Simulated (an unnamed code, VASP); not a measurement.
KCl in VASP and in the unnamed code

The input INCAR:

```
  PREC = Accurate
  ENCUT = 400
  EDIFF = 1E-8
  ISMEAR = -1
  SIGMA = 0.02
  LREAL = F
  LASPH = T
  NELM = 120
  ALGO = Normal
  ISIF = 2
  LWAVE = F
  LCHARG = F
  GGA = PS
  LEFG = T
  NBANDS = 15
  GGA_COMPAT = F
```

File KPOINTS:

```
regular mesh
0
Gamma
  7 7 7
```

The input POSCAR:

```
KCl
1.0
    3.6340000000      0.0000000000      0.0000000000
    0.0000000000      3.6340000000      0.0000000000
    0.0000000000      0.0000000000      3.7066800000
K Cl
1 1
Direct
    0.0000000000      0.0000000000      0.0000000000
    0.5000000000      0.5000000000      0.5000000000
```

Input for the unnamed code:

```yaml
crystal:
  lattice:
    - [3.634, 0.0, 0.0]
    - [0.0, 3.634, 0.0]
    - [0.0, 0.0, 3.70668]
  atoms:
    - { symbol: K, position: [0.0, 0.0, 0.0] }
    - { symbol: Cl, position: [0.5, 0.5, 0.5] }
kpoints:
  mp_grid: { grid: [7, 7, 7] }
scf:
  occupations: { method: fermi_dirac, width: 0.02 }
hamiltonian:
  xc: pbesol
  pseudopotentials: { kind: all_electron, datasets: crystal }
output:
  forces: true
  stress: true
  eigenvalues: true
  efg: { contact_densities: true }
```

Change from the starting cell: zz strain of +2 %, crystal datasets.

Alike in both runs: task electric field gradients; functional PBEsol; k mesh 7 × 7 × 7; occupations fermi-dirac, width 0.02 eV; no spin polarisation.

```csv
,VASP,unnamed code
version,VASP 6.6.1,unnamed code
potentials or method,"VASP PAW PBE potentials, release 64 (K_sv, Cl), cutoff 400 eV","all-electron PAW with datasets made for the crystal, scalar-relativistic"
```

|  | VASP | unnamed code | unnamed code less VASP |
| --- | --- | --- | --- |
| gap on the k mesh at the Fermi level (eV) | 5.25 | 5.25 | +0.006 |
| pressure (GPa) | 1.8 | 1.7 | -0.10 |
| traceless stress, the component that is largest in VASP (GPa) | -0.65 | -0.65 | -0.002 |
| size of Vzz on the site where it differs most (V/Å²) | 5.1 | 5.2 | +0.12 |

VASP's potentials were made for PBE, not for PBEsol. The unnamed code ran all-electron here, and VASP with PAW potentials.

How long it took:

- unnamed code: 3.5 s of wall time on 1 thread of an Arm Neoverse V2, started by `dft run input.yaml --threads 1 --pin off --max-ram 3072MiB --backend cpu --events-out ev --progress --plain --runs-dir out`.

Each time is that of a single run on a shared host, so it is rough. A time includes anything else that the run computed. The unnamed code was a development build. These times show the scale of the cost.
